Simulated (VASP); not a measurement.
**Al32Cu (a cell with a defect): relaxation of the atoms with PBE**

System: Al32Cu (a cell with a defect).

```
CELL_PARAMETERS angstrom
8.10000 0.00000 0.00000
0.00000 8.10000 0.00000
0.00000 0.00000 8.10000
ATOMIC_POSITIONS crystal
Al 0.50000 0.00000 0.00000
Al 0.75000 0.25000 0.00000
Al 0.75000 0.00000 0.25000
Al 0.00000 0.00000 0.00000
Al 0.25000 0.25000 0.00000
Al 0.50000 0.50000 0.00000
Al 0.75000 0.75000 0.00000
Al 0.25000 0.00000 0.25000
Al 0.50000 0.25000 0.25000
Al 0.75000 0.50000 0.25000
Al 0.50000 0.00000 0.50000
Al 0.75000 0.25000 0.50000
Al 0.75000 0.00000 0.75000
Al 0.00000 0.50000 0.00000
Al 0.25000 0.75000 0.00000
Al 0.00000 0.25000 0.25000
Al 0.25000 0.50000 0.25000
Al 0.50000 0.75000 0.25000
Al 0.00000 0.00000 0.50000
Al 0.25000 0.25000 0.50000
Al 0.50000 0.50000 0.50000
Al 0.75000 0.75000 0.50000
Al 0.25000 0.00000 0.75000
Al 0.50000 0.25000 0.75000
Al 0.75000 0.50000 0.75000
Al 0.00000 0.75000 0.25000
Al 0.00000 0.50000 0.50000
Al 0.25000 0.75000 0.50000
Al 0.00000 0.25000 0.75000
Al 0.25000 0.50000 0.75000
Al 0.50000 0.75000 0.75000
Al 0.00000 0.75000 0.75000
Cu 0.62561 0.62364 0.12210
```

```yaml
Program: VASP 6.6.1
Task: relaxation of the atoms
Functional: PBE
Potentials_or_basis: VASP PAW PBE potentials, release 64 (Al, Cu)
Cutoff: 520 eV
k_mesh: 2 × 2 × 2
Occupations: fermi-dirac, width 0.1 eV
Spin: no spin polarisation
Dipole_correction: no
Further_INCAR_settings: LREAL = Auto; ALGO = Normal; EDIFF = 1e-06; IBRION = 2; EDIFFG = -0.08; NSW = 45
```

* Energy gained by relaxing: 308.3 meV/atom
* Ionic steps: 9
* Pressure after relaxing: 4.0 GPa
* Largest force after relaxing: 0.069 eV/Å
* Band gap on the k mesh: zero (an odd number of electrons rules out a gap without spin polarisation)

Forces in eV/Å, atoms in the order of the input:
```
Al   0.028  0.001  0.027
Al  -0.031  0.003  0.030
Al  -0.025  0.003 -0.026
Al   0.012  0.014 -0.055
Al  -0.010 -0.009 -0.057
Al   0.042  0.039  0.039
Al  -0.039 -0.039  0.036
Al   0.002 -0.002  0.059
Al   0.027  0.001 -0.028
Al  -0.026  0.025 -0.029
Al  -0.059 -0.003 -0.002
Al   0.055 -0.012  0.014
Al   0.056  0.014 -0.013
Al  -0.003  0.031  0.030
Al  -0.001 -0.028  0.027
Al   0.011 -0.011  0.056
Al  -0.002  0.025 -0.027
Al  -0.006  0.007  0.007
Al   0.022  0.020  0.018
Al  -0.021 -0.022  0.018
Al   0.025  0.025  0.004
Al  -0.024 -0.024  0.005
Al  -0.018  0.018 -0.023
Al  -0.057 -0.008 -0.008
Al  -0.031  0.031  0.005
Al  -0.002 -0.027 -0.028
Al   0.011 -0.055  0.013
Al   0.002  0.059 -0.001
Al   0.017 -0.018 -0.020
Al  -0.010 -0.057 -0.010
Al   0.028 -0.029  0.003
Al   0.012  0.056 -0.012
Cu   0.016 -0.027 -0.052
```

Stress tensor (GPa, compression positive):
```
 3.99  0.06  0.03
 0.06  3.99 -0.02
 0.03 -0.02  3.99
```

Step by step:
```csv
step,energy change (eV),largest force (eV/Å),pressure (GPa)
1,0.0000,14.2663,9.57
2,-7.7577,4.6421,5.49
3,-9.5554,1.0646,4.38
4,-9.5696,1.0080,4.39
5,-9.9465,0.5396,4.10
6,-10.0560,1.0990,4.04
7,-10.1567,0.2321,3.98
8,-10.1593,0.2536,3.98
9,-10.1746,0.0691,3.99
```

Final structure:
```yaml
crystal:
  lattice:
    - [8.10000, 0.00000, 0.00000]
    - [0.00000, 8.10000, 0.00000]
    - [0.00000, 0.00000, 8.10000]
  atoms:
    - { symbol: Al, position: [0.49924, 0.99833, 0.99918] }
    - { symbol: Al, position: [0.75064, 0.25193, 0.99930] }
    - { symbol: Al, position: [0.75088, 0.99842, 0.25082] }
    - { symbol: Al, position: [0.00869, 0.00862, 0.99904] }
    - { symbol: Al, position: [0.24122, 0.24115, 0.99906] }
    - { symbol: Al, position: [0.46337, 0.46402, 0.96443] }
    - { symbol: Al, position: [0.78584, 0.78644, 0.96472] }
    - { symbol: Al, position: [0.24190, 0.00807, 0.25112] }
    - { symbol: Al, position: [0.49919, 0.25178, 0.25076] }
    - { symbol: Al, position: [0.78506, 0.46508, 0.28600] }
    - { symbol: Al, position: [0.49893, 0.00814, 0.50809] }
    - { symbol: Al, position: [0.75103, 0.24156, 0.50831] }
    - { symbol: Al, position: [0.75100, 0.00854, 0.74131] }
    - { symbol: Al, position: [0.99812, 0.49932, 0.99929] }
    - { symbol: Al, position: [0.25171, 0.75074, 0.99919] }
    - { symbol: Al, position: [0.00828, 0.24170, 0.25110] }
    - { symbol: Al, position: [0.25165, 0.49914, 0.25078] }
    - { symbol: Al, position: [0.46585, 0.78430, 0.28463] }
    - { symbol: Al, position: [0.00047, 0.00039, 0.50032] }
    - { symbol: Al, position: [0.24960, 0.24953, 0.50029] }
    - { symbol: Al, position: [0.49916, 0.49913, 0.49846] }
    - { symbol: Al, position: [0.75089, 0.75086, 0.49849] }
    - { symbol: Al, position: [0.24966, 0.00030, 0.74951] }
    - { symbol: Al, position: [0.49899, 0.24133, 0.74128] }
    - { symbol: Al, position: [0.75063, 0.49936, 0.75201] }
    - { symbol: Al, position: [0.99830, 0.75084, 0.25081] }
    - { symbol: Al, position: [0.00844, 0.49900, 0.50832] }
    - { symbol: Al, position: [0.24186, 0.75109, 0.50807] }
    - { symbol: Al, position: [0.00030, 0.24966, 0.74959] }
    - { symbol: Al, position: [0.24129, 0.49903, 0.74117] }
    - { symbol: Al, position: [0.49929, 0.75069, 0.75192] }
    - { symbol: Al, position: [0.00851, 0.75104, 0.74141] }
    - { symbol: Cu, position: [0.62561, 0.62410, 0.12330] }
```

Levels at points of the mesh, in eV from the Fermi level:
```
           k point  band 50  band 51  band 52  band 53  band 54  band 55  band 56  band 57  band 58  band 59
(0.00, 0.00, 0.00)    -0.18     0.21     0.21     0.21     0.45     0.46     0.46     1.25     1.25     1.25
(0.50, 0.00, 0.00)    -0.28    -0.20    -0.20    -0.07    -0.03    -0.03     0.25     0.42     1.12     1.17
(0.00, 0.50, 0.00)    -0.28    -0.20    -0.20    -0.07    -0.03    -0.03     0.25     0.42     1.12     1.17
(0.00, 0.00, 0.50)    -0.28    -0.20    -0.20    -0.07    -0.03    -0.03     0.25     0.42     1.12     1.17
(0.50, 0.50, 0.00)    -0.29    -0.21    -0.16    -0.16     0.95     0.95     1.03     1.08     1.09     1.11
(0.00, 0.50, 0.50)    -0.29    -0.21    -0.16    -0.16     0.95     0.95     1.03     1.08     1.08     1.11
(0.50, 0.00, 0.50)    -0.29    -0.21    -0.16    -0.16     0.95     0.95     1.03     1.08     1.09     1.11
(0.50, 0.50, 0.50)    -0.45    -0.44    -0.44    -0.36    -0.36    -0.36    -0.29    -0.29    -0.13    -0.13
```

Wall time 7.6 min on 4 MPI ranks on AMD EPYC 9R45 96-Core Processor (Zen 5), with other jobs on the host, peak memory 0.39 GiB a rank.

Caveat: the k points lie up to 0.39 Å⁻¹ apart, too coarse for converged energies and pressures of a metal; the relaxation stopped at a loose force limit of 0.08 eV/Å, so its end isn't a converged minimum.
